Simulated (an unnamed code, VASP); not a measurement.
# Two plane-wave programs on V

```
V
1.0
     2.60899    0.00000    0.00000
    -1.30449    2.25945    0.00000
     0.00000    0.00000    8.97077
V
4
Direct
  0.00000 0.00000 0.00000
  0.33333 0.66667 0.25000
  0.00000 0.00000 0.50000
  0.66667 0.33333 0.75000
```

Alike in both runs: task relaxation of cell and atoms; functional PBE; dispersion D3(BJ); k mesh 18 × 18 × 6; occupations gaussian, width 0.1 eV; no spin polarisation.

```csv
,VASP,unnamed code
version,VASP 6.6.1,unnamed code
potentials or method,"VASP PAW PBE potentials, release 64 (V_sv)","scalar-relativistic, plane waves, PAW"
plane-wave cutoff (eV),600,420
valence electrons in the cell,52,52
```

The unnamed code gave:

* gap on the k mesh at the Fermi level, each at its own relaxed structure (eV): none
* relaxed volume (Å³/atom): 13.23
* relaxed length of the cell vector where the two differ most in proportion (Å): 9.085

Task: What did VASP give for the same quantities?

Result: gap on the k mesh at the Fermi level, each at its own relaxed structure (eV): none; relaxed volume (Å³/atom): 13.25; relaxed length of the cell vector where the two differ most in proportion (Å): 9.092.

A gap of «none» marks a metal or a gap that the smearing closes.

Time and hardware:

|  | VASP | unnamed code |
| --- | --- | --- |
| wall time | not given | 62 s |
| run on | 1 core | 1 thread |
| processor | virtual AMD Turin | Arm Neoverse V2 |
| launch command | `mpirun -np 1 vasp_std > vasp.out` | `dft run input.yaml --threads 1 --pin off --max-ram 2560MiB --backend cpu --events-out ev --progress --plain --runs-dir out` |

Each run was timed once on a host shared with other jobs, which can slow it. The unnamed code's time covers its whole relaxation, of 5 steps. The unnamed code was a development build.
